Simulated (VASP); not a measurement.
# Ni (Fm-3m) in VASP: notebook, part 2 of 2

VASP 6.6.1. Earlier steps stand in the parts before.

### 3 Single point, r2SCAN

POSCAR

```
Ni
1.0
    0.0000000000      1.7330608651      1.7330608651
    1.7330608651      0.0000000000      1.7330608651
    1.7330608651      1.7330608651      0.0000000000
Ni
1
Direct
    0.0000000000      0.0000000000      0.0000000000
```

INCAR.step1

```
SYSTEM = Ni
ALGO = Normal ; EDIFF = 1E-4
ENCUT = 520 ; GGA = PE
ISMEAR = 0 ; LASPH = .True.
LCHARG = .False. ; LREAL = .False.
LWAVE = .True. ; NBANDS = 11
NELM = 100 ; PREC = Accurate
SIGMA = 0.03
```

INCAR.step2

```
SYSTEM = Ni
ALGO = Normal ; EDIFF = 1E-7
ENCUT = 520 ; ISIF = 2
ISMEAR = 0 ; ISTART = 1
LASPH = .True. ; LCHARG = .False.
LMIXTAU = .True. ; LREAL = .False.
LWAVE = .False. ; METAGGA = R2SCAN
NBANDS = 11 ; NELM = 100
PREC = Accurate ; SIGMA = 0.03
```

KPOINTS

```
k-points
0
Gamma
  15 15 15
  0 0 0
```

Potentials or basis: VASP PAW PBE potentials, release 64 (Ni).

Launch:

```
> cat potpaw_PBE.64/Ni/POTCAR > POTCAR
> cp INCAR.step1 INCAR
> mpirun -np 1 vasp_std > vasp.out
> cp INCAR.step2 INCAR
> mpirun -np 1 vasp_std > vasp.out
```

Run time: 34 s. Hardware: 1 thread of Intel Xeon 6975P-C (Granite Rapids), shared host; peak memory 0.12 GiB.

It converged, with:

```yaml
Free_energy: -11.8302 eV
Pressure: -0.1 GPa
Band_gap_on_the_k_mesh: zero (bands 5 and 6 overlap by 1.12 eV)
```

Levels at points of the mesh, in eV from the Fermi level:
```
           k point  band 3  band 4  band 5  band 6  band 7  band 8
(0.00, 0.00, 0.00)   -1.97   -1.97   -0.86   -0.86   25.17   29.84
```

Caveat: the PAW data sets were made with another functional, which shifts forces and pressure a little; the run has no spin polarisation. Spin polarisation is off, so any magnetic state and its effect on volume and gap are missing.

### 4 Single point, r2SCAN

POSCAR is that of step 3.

INCAR.step1

```
ALGO = Normal
EDIFF = 1E-4
ENCUT = 520
GGA = PE
ISMEAR = 0
LASPH = True
LCHARG = False
LREAL = False
LWAVE = True
NBANDS = 11
NELM = 80
PREC = Accurate
SIGMA = 0.1
```

INCAR.step2

```
ALGO = Normal
EDIFF = 1E-6
ENCUT = 520
ISIF = 2
ISMEAR = 0
ISTART = 1
LASPH = True
LCHARG = False
LMIXTAU = True
LREAL = False
LWAVE = False
METAGGA = R2SCAN
NBANDS = 11
NELM = 80
PREC = Accurate
SIGMA = 0.1
```

KPOINTS

```
k-points
0
Gamma
  15 15 15
```

Potentials or basis: VASP PAW PBE potentials, release 64 (Ni).

Launch:

```
> cat potpaw_PBE.64/Ni/POTCAR > POTCAR
> cp INCAR.step1 INCAR
> mpirun -np 1 vasp_std > vasp.out
> cp INCAR.step2 INCAR
> mpirun -np 1 vasp_std > vasp.out
```

OUTCAR:

```text
EDIFF = 1E-6
   ENCUT = 520
   ISIF = 2
   ISMEAR = 0
   ISTART = 1
   LASPH = True
   LREAL = False
   METAGGA = R2SCAN
   NELM = 80
   PREC = Accurate

 ion  position               nearest neighbor table
   1  0.000  0.000  0.000-

  LATTYP: Found a face centered cubic cell.
 ALAT       =     3.4661217302

  Lattice vectors:

 A1 = (   0.0000000000,   1.7330608651,   1.7330608651)
 A2 = (   1.7330608651,   0.0000000000,   1.7330608651)
 A3 = (   1.7330608651,   1.7330608651,   0.0000000000)

Analysis of symmetry for initial positions (statically):
[... 507 lines left out ...]
      6       8.9231      2.00000
      7      30.8654      0.00000
      8      33.7919      0.00000
      9      33.8989      0.00000
     10      36.4333      0.00000
     11      41.8505      0.00000

 [... further k-points ...]
[... 5 lines left out ...]
  --------------------------------------------------------------------------------------
  -------------------------------------------------------------------------------------
  Total        0.0036892      0.0036892      0.0036892      0.0000000     -0.0000000     -0.0000000
  in kB        0.5677610      0.5677610      0.5677610      0.0000000     -0.0000000     -0.0000000
  external PRESSURE =       0.5677610 kB  Pullay stress =       0.0000000 kB

 VOLUME and BASIS-vectors are now :
 -----------------------------------------------------------------------------
  energy-cutoff  :      520.00
  volume of cell :       10.41
      direct lattice vectors                 reciprocal lattice vectors
     0.000000000  1.733060865  1.733060865    -0.288506890  0.288506890  0.288506890
     1.733060865  0.000000000  1.733060865     0.288506890 -0.288506890  0.288506890
     1.733060865  1.733060865  0.000000000     0.288506890  0.288506890 -0.288506890

 POSITION                                       TOTAL-FORCE (eV/Angst)
 -----------------------------------------------------------------------------------
      0.00000      0.00000      0.00000        -0.000000     -0.000000     -0.000000
 -----------------------------------------------------------------------------------
    total drift:                                0.000000     -0.000000      0.000000

  FREE ENERGIE OF THE ION-ELECTRON SYSTEM (eV)
  ---------------------------------------------------
  free  energy   TOTEN  =       -11.8374294637 eV

  energy  without entropy=      -11.8216720640  energy(sigma->0) =      -11.82955076
```

OSZICAR.step1:

```text
N       E                     dE             d eps       ncg     rms          rms(c)
DAV:   1     0.280221031776E+02    0.28022E+02   -0.50116E+03  2736   0.126E+03
DAV:   2    -0.554670580042E+01   -0.33569E+02   -0.31816E+02  2724   0.171E+02
DAV:   3    -0.644839115557E+01   -0.90169E+00   -0.89492E+00  2897   0.323E+01
DAV:   4    -0.645542065026E+01   -0.70295E-02   -0.70276E-02  2992   0.258E+00
DAV:   5    -0.645556142512E+01   -0.14077E-03   -0.14077E-03  2943   0.350E-01    0.101E+01
DAV:   6    -0.572751211814E+01    0.72805E+00   -0.14230E+01  3215   0.534E+01    0.551E+00
DAV:   7    -0.543410095251E+01    0.29341E+00   -0.23590E+00  3165   0.203E+01    0.186E+00
DAV:   8    -0.541636429975E+01    0.17737E-01   -0.24400E-02  3775   0.152E+00    0.505E-01
DAV:   9    -0.541457742501E+01    0.17869E-02   -0.23577E-03  3908   0.345E-01    0.784E-02
DAV:  10    -0.541459382341E+01   -0.16398E-04   -0.17603E-05  1629   0.529E-02
   1 F= -.54145938E+01 E0= -.54060294E+01  d E =-.171289E-01
```

It took 31 s on 1 thread of Intel Xeon 6975P-C (Granite Rapids), shared host; peak memory 0.12 GiB.

What came out:

```yaml
Free_energy: -11.8374 eV
Pressure: 0.1 GPa
Band_gap_on_the_k_mesh: zero (bands 5 and 6 overlap by 1.12 eV)
```

Caveat: the PAW data sets were made with another functional, which shifts forces and pressure a little; the run has no spin polarisation. Spin polarisation is off, so any magnetic state and its effect on volume and gap are missing.

### 5 Single point, r2SCAN

POSCAR is that of step 4.

INCAR.step1

```
PREC     = Accurate       # precision mode
ENCUT    = 520            # plane-wave cutoff, eV
ISMEAR   = 0              # smearing method
SIGMA    = 0.2            # smearing width, eV
LREAL    = False          # projectors in reciprocal space
LASPH    = True           # aspherical terms in the spheres
NELM     = 80             # most SCF steps
NBANDS   = 11             # bands
GGA      = PE             # functional
ALGO     = Normal         # electronic algorithm
EDIFF    = 1E-4           # SCF threshold, eV
LWAVE    = True           # write WAVECAR
LCHARG   = False          # write CHGCAR
```

INCAR.step2

```
PREC     = Accurate       # precision mode
ENCUT    = 520            # plane-wave cutoff, eV
EDIFF    = 1E-6           # SCF threshold, eV
ISMEAR   = 0              # smearing method
SIGMA    = 0.2            # smearing width, eV
LREAL    = False          # projectors in reciprocal space
LASPH    = True           # aspherical terms in the spheres
NELM     = 80             # most SCF steps
ALGO     = Normal         # electronic algorithm
ISIF     = 2              # what is computed and relaxed
LWAVE    = False          # write WAVECAR
LCHARG   = False          # write CHGCAR
METAGGA  = R2SCAN         # meta-GGA
LMIXTAU  = True         
NBANDS   = 11             # bands
ISTART   = 1
```

KPOINTS

```
Automatic mesh
0
Gamma
  15 15 15
```

Potentials or basis: VASP PAW PBE potentials, release 64 (Ni).

Launch:

```
> cat potpaw_PBE.64/Ni/POTCAR > POTCAR
> cp INCAR.step1 INCAR
> mpirun -np 1 vasp_std > vasp.out
> cp INCAR.step2 INCAR
> mpirun -np 1 vasp_std > vasp.out
```

OUTCAR:

```text
PREC = Accurate
   ENCUT = 520
   EDIFF = 1E-6
   ISMEAR = 0
   LREAL = False
   LASPH = True
   NELM = 80
   ISIF = 2
   METAGGA = R2SCAN
   ISTART = 1

 ion  position               nearest neighbor table
   1  0.000  0.000  0.000-

  LATTYP: Found a face centered cubic cell.
 ALAT       =     3.4661217302

  Lattice vectors:

 A1 = (   0.0000000000,   1.7330608651,   1.7330608651)
 A2 = (   1.7330608651,   0.0000000000,   1.7330608651)
 A3 = (   1.7330608651,   1.7330608651,   0.0000000000)

Analysis of symmetry for initial positions (statically):
[... 504 lines left out ...]
      3       7.9766      2.00000
      4       8.0294      2.00000
      5       8.3673      2.00000
      6       8.9275      2.00000
      7      30.8661      0.00000
      8      33.7928      0.00000
      9      33.8988      0.00000
     10      36.4331      0.00000
     11      41.8518      0.00000

 [... further k-points ...]
[... 5 lines left out ...]
  --------------------------------------------------------------------------------------
  -------------------------------------------------------------------------------------
  Total        0.0266626      0.0266626      0.0266626      0.0000000      0.0000000     -0.0000000
  in kB        4.1033745      4.1033745      4.1033745      0.0000000      0.0000000     -0.0000000
  external PRESSURE =       4.1033745 kB  Pullay stress =       0.0000000 kB

 VOLUME and BASIS-vectors are now :
 -----------------------------------------------------------------------------
  energy-cutoff  :      520.00
  volume of cell :       10.41
      direct lattice vectors                 reciprocal lattice vectors
     0.000000000  1.733060865  1.733060865    -0.288506890  0.288506890  0.288506890
     1.733060865  0.000000000  1.733060865     0.288506890 -0.288506890  0.288506890
     1.733060865  1.733060865  0.000000000     0.288506890  0.288506890 -0.288506890

 POSITION                                       TOTAL-FORCE (eV/Angst)
 -----------------------------------------------------------------------------------
      0.00000      0.00000      0.00000         0.000000     -0.000000      0.000000
 -----------------------------------------------------------------------------------
    total drift:                                0.000000     -0.000000     -0.000000

  FREE ENERGIE OF THE ION-ELECTRON SYSTEM (eV)
  ---------------------------------------------------
  free  energy   TOTEN  =       -11.8589655262 eV

  energy  without entropy=      -11.8054991652  energy(sigma->0) =      -11.83223235
```

Wall time 31 s (1 thread of Intel Xeon 6975P-C (Granite Rapids), shared host); peak memory 0.12 GiB.

Results:

* Free energy: -11.8590 eV
* Pressure: 0.4 GPa
* Band gap on the k mesh: zero (bands 5 and 6 overlap by 1.11 eV)

Caveat: the PAW data sets were made with another functional, which shifts forces and pressure a little; the run has no spin polarisation.

### 6 Summary

| smearing | gap on the mesh (eV) | pressure (GPa) |
| --- | --- | --- |
| gaussian 0.01 eV | none | -0.1 |
| gaussian 0.03 eV | none | -0.1 |
| gaussian 0.1 eV | none | 0.1 |
| gaussian 0.2 eV | none | 0.4 |

Alike in all rows: task single point; level r2SCAN; potentials or basis VASP PAW PBE potentials, release 64 (Ni); no spin polarisation; cell as given; k mesh 15 × 15 × 15; cutoff (eV) 520.

Caveats: the PAW data sets were made with another functional, which shifts forces and pressure a little; the run has no spin polarisation.

Total energies depend on the potentials used, so only differences within one code and one set of settings carry meaning.
